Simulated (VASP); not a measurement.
# Bi (Im-3m) in VASP: a series of runs, part 2 of 2

VASP 6.6.1. Earlier steps stand in the parts before.

### Step 3. Single point, PBEsol (32.73 Å³/atom)

This run uses another cell than the first one, of 32.73 Å³/atom.

File INCAR:

```
PREC = Accurate
ENCUT = 500
EDIFF = 1E-6
ISMEAR = 0
SIGMA = 0.3
LREAL = False
LASPH = True
NELM = 120
ALGO = Normal
ISIF = 2
LWAVE = False
LCHARG = False
GGA = PS
NBANDS = 14
GGA_COMPAT = False
```

File KPOINTS:

```
regular mesh
0
Gamma
  16 16 16
```

File POSCAR:

```
Bi
1.0
   -2.0150646950      2.0150646950      2.0150646950
    2.0150646950     -2.0150646950      2.0150646950
    2.0150646950      2.0150646950     -2.0150646950
Bi
1
Direct
    0.0000000000      0.0000000000      0.0000000000
```

Potentials or basis: VASP PAW PBE potentials, release 64 (Bi_d).

Run with:

```bash
cat potpaw_PBE.64/Bi_d/POTCAR > POTCAR
mpirun -np 1 vasp_std > vasp.out
```

OUTCAR:

```text
PREC = Accurate
   ENCUT = 500
   EDIFF = 1E-6
   ISMEAR = 0
   LREAL = False
   LASPH = True
   NELM = 120
   ISIF = 2
   GGA = PS

 ion  position               nearest neighbor table
   1  0.000  0.000  0.000-

  LATTYP: Found a body centered cubic cell.
 ALAT       =     4.0301293900

  Lattice vectors:

 A1 = (  -2.0150646950,   2.0150646950,   2.0150646950)
 A2 = (   2.0150646950,  -2.0150646950,   2.0150646950)
 A3 = (   2.0150646950,   2.0150646950,  -2.0150646950)

Analysis of symmetry for initial positions (statically):
=====================================================================
 Subroutine PRICEL returns:
 Original cell was already a primitive cell.

 Routine SETGRP: Setting up the symmetry group for a
 body centered cubic supercell.

 Subroutine GETGRP returns: Found 48 space group operations
 (whereof 48 operations were pure point group operations)
 out of a pool of 48 trial point group operations.

The static configuration has the point symmetry O_h .

Analysis of symmetry for dynamics (positions and initial velocities):
=====================================================================
 Subroutine PRICEL returns:
 Original cell was already a primitive cell.

 Routine SETGRP: Setting up the symmetry group for a
 body centered cubic supercell.

 Subroutine GETGRP returns: Found 48 space group operations
 (whereof 48 operations were pure point group operations)
 out of a pool of 48 trial point group operations.

The dynamic configuration has the point symmetry O_h .

 Subroutine INISYM returns: Found 48 space group operations
 (whereof 48 operations are pure point group operations),
 and found     1 'primitive' translations

----------------------------------------------------------------------------------------

                                     Primitive cell

  volume of cell :      32.7286

[... 112 lines left out ...]
   LHFCALC =     F    Hartree Fock is set to
   AEXX    =    0.0000 exact exchange contribution
   IVDW    =     0    specifies the selected vdW correction
   LEPSILON=     F    determine dielectric tensor
   LRPA    =     F    only Hartree local field effects (RPA)
 non-spin polarized calculation
 Gauss-broadening in eV      SIGMA  =   0.30
  energy-cutoff  :      500.00
  volume of cell :       32.73
 maximum number of plane-waves:       856
 NGX is ok and might be reduce to    28

 number of electron      15.0000006 magnetization

 Free energy of the ion-electron system (eV)
  ---------------------------------------------------
  ext. energy  EPLUGINS =         0.00000000
  ---------------------------------------------------
  free energy    TOTEN  =        -4.19555141 eV

  energy without entropy =       -4.16395645  energy(sigma->0) =       -4.17975393

 E-fermi :   7.1228     XC(G=0): -10.2011

 val. band max:        7.1026789083   @ k =  -0.4375   0.5000   0.1250
 cond. band min:       7.1417326307   @ k =   0.2500   0.2500   0.1250
 fundamental gap:      0.0390537224
 Fermi energy:         7.1228434385

 k-point     1 :       0.0000    0.0000    0.0000
  band No.  band energies     occupation
      1     -15.7835      2.00000
      2     -15.7835      2.00000
      3     -15.7835      2.00000
      4     -15.6739      2.00000
      5     -15.6739      2.00000
      6      -6.0633      2.00000
      7      11.8955      0.00000
      8      11.8955      0.00000
      9      11.8955      0.00000
     10      15.6018      0.00000
     11      17.5881      0.00000
     12      17.5881      0.00000
     13      17.5881      0.00000
     14      18.5131      0.00000
[... 377 lines left out ...]
      1     -15.7930      2.00000
      2     -15.7473      2.00000
      3     -15.6910      2.00000
      4     -15.6853      2.00000
      5     -15.6431      2.00000
      6      -3.8846      2.00000
      7       4.2449      2.00000
      8       7.0502      1.26792
      9       9.8982      0.00000
     10      14.8035      0.00000
     11      16.2986      0.00000
     12      18.5147      0.00000
     13      20.4920      0.00000
     14      21.0443      0.00000

 [... further k-points ...]

------------------------ aborting loop because EDIFF is reached ----------------------------------------

  FORCE on cell =-STRESS in cart. coord.  units (eV):
  Direction    XX          YY          ZZ          XY          YZ          ZX
  --------------------------------------------------------------------------------------
  -------------------------------------------------------------------------------------
  Total       -0.8677974     -0.8677974     -0.8677974      0.0000000     -0.0000000     -0.0000000
  in kB      -42.4817081    -42.4817081    -42.4817081      0.0000000     -0.0000000     -0.0000000
  external PRESSURE =     -42.4817081 kB  Pullay stress =       0.0000000 kB

 VOLUME and BASIS-vectors are now :
 -----------------------------------------------------------------------------
  energy-cutoff  :      500.00
  volume of cell :       32.73
      direct lattice vectors                 reciprocal lattice vectors
    -2.015064695  2.015064695  2.015064695     0.000000000  0.248130991  0.248130991
     2.015064695 -2.015064695  2.015064695     0.248130991  0.000000000  0.248130991
     2.015064695  2.015064695 -2.015064695     0.248130991  0.248130991  0.000000000

 POSITION                                       TOTAL-FORCE (eV/Angst)
 -----------------------------------------------------------------------------------
      0.00000      0.00000      0.00000         0.000000      0.000000     -0.000000
 -----------------------------------------------------------------------------------
    total drift:                               -0.000000     -0.000000     -0.000000

  FREE ENERGIE OF THE ION-ELECTRON SYSTEM (eV)
  ---------------------------------------------------
  free  energy   TOTEN  =        -4.1955514050 eV

  energy  without entropy=       -4.1639564501  energy(sigma->0) =       -4.17975393
```

OSZICAR:

```text
N       E                     dE             d eps       ncg     rms          rms(c)
DAV:   1     0.111449508889E+03    0.11145E+03   -0.74931E+03  4102   0.118E+03
DAV:   2     0.238073477909E+01   -0.10907E+03   -0.10557E+03  4450   0.328E+02
DAV:   3    -0.404384204344E+01   -0.64246E+01   -0.64030E+01  5056   0.784E+01
DAV:   4    -0.419723375915E+01   -0.15339E+00   -0.15334E+00  5200   0.129E+01
DAV:   5    -0.420413346822E+01   -0.68997E-02   -0.68995E-02  5838   0.251E+00    0.481E-01
DAV:   6    -0.419708188092E+01    0.70516E-02   -0.10709E-02  5504   0.142E+00    0.283E-01
DAV:   7    -0.419555811850E+01    0.15238E-02   -0.63466E-03  5392   0.105E+00    0.890E-02
DAV:   8    -0.419555029121E+01    0.78273E-05   -0.53535E-04  5258   0.348E-01    0.107E-02
DAV:   9    -0.419555142041E+01   -0.11292E-05   -0.12918E-05  5886   0.473E-02    0.424E-03
DAV:  10    -0.419555140500E+01    0.15409E-07   -0.12722E-06  3968   0.165E-02
   1 F= -.41955514E+01 E0= -.41797539E+01  d E =-.315950E-01
```

It took 87 s on 1 thread of Intel Xeon 8481C, shared host; peak memory 0.19 GiB.

Results:

```yaml
Free_energy: -4.1956 eV
Pressure: -4.2 GPa
Band_gap_on_the_k_mesh: zero (an odd number of electrons rules out a gap without spin polarisation)
```

Levels at points of the mesh, in eV from the Fermi level:
| k point | band 3 | band 4 | band 5 | band 6 | band 7 | band 8 | band 9 | band 10 | band 11 | band 12 |
| --- | --- | --- | --- | --- | --- | --- | --- | --- | --- | --- |
| (0.00, 0.00, 0.00) | -22.91 | -22.80 | -22.80 | -13.19 | 4.77 | 4.77 | 4.77 | 8.48 | 10.47 | 10.47 |
| (0.50, 0.00, 0.00) | -22.80 | -22.80 | -22.73 | -10.41 | -4.78 | 1.49 | 3.31 | 5.79 | 7.45 | 12.12 |
| (0.50, 0.50, 0.50) | -22.74 | -22.74 | -22.74 | -8.52 | -1.69 | -1.69 | -1.69 | 3.57 | 3.57 | 15.24 |

Caveat: the cell stands under tension; so wide a smearing shifts energies and pressures; the PAW data sets were made with another functional, which shifts forces and pressure a little; spin-orbit coupling is left out, which moves the levels of the heavy elements.

### Step 4. Single point, PBEsol (28.22 Å³/atom)

This run uses another cell than the first one, of 28.22 Å³/atom.

File INCAR:

```
ALGO = Normal
EDIFF = 1E-6
ENCUT = 500
GGA = PS
GGA_COMPAT = False
ISIF = 2
ISMEAR = 0
LASPH = True
LCHARG = False
LREAL = False
LWAVE = False
NBANDS = 14
NELM = 120
PREC = Accurate
SIGMA = 0.3
```

File KPOINTS:

```
k-points
0
Gamma
  16 16 16
```

File POSCAR:

```
Bi
1.0
   -1.9180331659      1.9180331659      1.9180331659
    1.9180331659     -1.9180331659      1.9180331659
    1.9180331659      1.9180331659     -1.9180331659
Bi
1
Direct
    0.0000000000      0.0000000000      0.0000000000
```

Run with:

```bash
cat potpaw_PBE.64/Bi_d/POTCAR > POTCAR
mpirun -np 1 vasp_std > vasp.out
```

Wall time 23 s (1 thread of Intel Xeon 8481C, shared host); peak memory 0.17 GiB.

The run converged. Its results:

| Quantity | Value |
| --- | --- |
| Free energy | -4.2107 eV |
| Pressure | 4.2 GPa |
| Band gap on the k mesh | zero (an odd number of electrons rules out a gap without spin polarisation) |

Levels at points of the mesh, in eV from the Fermi level:
```
           k point  band 5  band 6  band 7  band 8  band 9  band 10  band 11  band 12
(0.00, 0.00, 0.00)  -22.85  -14.25    5.87    5.87    5.87    10.45    10.49    10.49
(0.50, 0.00, 0.00)  -22.74  -10.61   -5.67    1.78    3.72     6.34     7.85    13.00
(0.50, 0.50, 0.50)  -22.77   -8.03   -2.03   -2.03   -2.03     3.44     3.44    15.66
```

Caveat: the cell stands under pressure; so wide a smearing shifts energies and pressures; the PAW data sets were made with another functional, which shifts forces and pressure a little; spin-orbit coupling is left out, which moves the levels of the heavy elements.

### Step 5. Single point, PBEsol (27.32 Å³/atom)

This run uses another cell than the first one, of 27.32 Å³/atom.

File INCAR:

```
  ALGO = Normal
  EDIFF = 1E-6
  ENCUT = 500
  GGA = PS
  GGA_COMPAT = False
  ISIF = 2
  ISMEAR = 0
  LASPH = True
  LCHARG = True
  LELF = True
  LREAL = False
  LVHAR = True
  LWAVE = False
  NBANDS = 14
  NELM = 120
  PREC = Accurate
  SIGMA = 0.3
```

KPOINTS is that of step 4.

File POSCAR:

```
Bi
1.0
   -1.8974075549      1.8974075549      1.8974075549
    1.8974075549     -1.8974075549      1.8974075549
    1.8974075549      1.8974075549     -1.8974075549
Bi
1
Direct
    0.0000000000      0.0000000000      0.0000000000
```

Run with:

```bash
cat potpaw_PBE.64/Bi_d/POTCAR > POTCAR
mpirun -np 1 vasp_std > vasp.out
```

Wall time 26 s (1 thread of Intel Xeon 8481C, shared host); peak memory 0.17 GiB.

The run converged. Its results:

- Free energy: -4.1790 eV
- Pressure: 7.0 GPa
- Band gap on the k mesh: zero (an odd number of electrons rules out a gap without spin polarisation)

Levels at points of the mesh, in eV from the Fermi level:
| k point | band 6 | band 7 | band 8 | band 9 | band 10 | band 11 |
| --- | --- | --- | --- | --- | --- | --- |
| (0.00, 0.00, 0.00) | -14.51 | 6.13 | 6.13 | 6.13 | 10.49 | 10.49 |
| (0.50, 0.00, 0.00) | -10.66 | -5.88 | 1.84 | 3.80 | 6.48 | 7.94 |
| (0.50, 0.50, 0.50) | -7.91 | -2.11 | -2.11 | -2.11 | 3.41 | 3.41 |

Caveat: the cell stands under pressure; so wide a smearing shifts energies and pressures; the PAW data sets were made with another functional, which shifts forces and pressure a little; spin-orbit coupling is left out, which moves the levels of the heavy elements.

### Step 6. Overview

| cell | gap on the mesh (eV) | pressure (GPa) |
| --- | --- | --- |
| a = 3.391 Å, angles 109.5°, 1 atom | none | -0.1 |
| a = 3.490 Å, angles 109.5°, 1 atom | none | -4.2 |
| a = 3.322 Å, angles 109.5°, 1 atom | none | 4.2 |
| a = 3.286 Å, angles 109.5°, 1 atom | none | 7.0 |

Alike in all rows: task single point; level PBEsol; potentials or basis VASP PAW PBE potentials, release 64 (Bi_d); no spin polarisation; k mesh 16 × 16 × 16; cutoff (eV) 500; smearing gaussian 0.3 eV.

Caveats: so wide a smearing shifts energies and pressures; the PAW data sets were made with another functional, which shifts forces and pressure a little; spin-orbit coupling is left out, which moves the levels of the heavy elements; the cell stands under pressure (at least some runs); the cell stands under tension (at least some runs).

Absolute energies hang on the potentials; compare differences alone.

The gap in the log of VASP goes by the Fermi energy; the results here count the filled bands.